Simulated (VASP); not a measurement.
Runs of VASP 6.6.1 on W. The structure is that of space group Im-3m (No. 229), or close to it. The cells are those of the table. 

```tsv
level	cell	k mesh	cutoff (eV)	gap on the mesh (eV)	pressure (GPa)
PBE	a = 2.758 Å, angles 109.5°, 1 atom	8 × 8 × 8	500	none	0.5
r2SCAN	a = 2.758 Å, angles 109.5°, 1 atom	18 × 18 × 18	550	none	(a)
r2SCAN	a = 2.729 Å, angles 109.5°, 1 atom	18 × 18 × 18	550	none	6.9
r2SCAN	a = 2.744 Å, angles 109.5°, 1 atom	18 × 18 × 18	550	none	1.2
```

Alike in all rows: task single point; potentials or basis VASP PAW PBE potentials, release 64 (W_sv); no spin polarisation; smearing gaussian 0.05 eV.

Problem. Fill in the values left out.

Solution. (a) -3.6.

Caveats: spin-orbit coupling is left out, which moves the levels of the heavy elements; the PAW data sets were made with another functional, which shifts forces and pressure a little (at least some runs); the cell stands under tension (at least some runs); the cell stands under pressure (at least some runs).

A k mesh can miss the band edges, and the runs leave out spin-orbit coupling on W.

A gap of «none» marks levels without a gap at the run's occupations.

Wall time of the runs: PBE single point, 5.9 s; r2SCAN single point (3 runs), 73 s to 2.8 min each. They ran on one MPI rank of AMD EPYC (Zen 3) or Intel Xeon 8481C. Launch command: `mpirun -np 1 vasp_std > vasp.out`. This isn't a like-for-like benchmark. The hosts were shared with other jobs, which can slow a run.
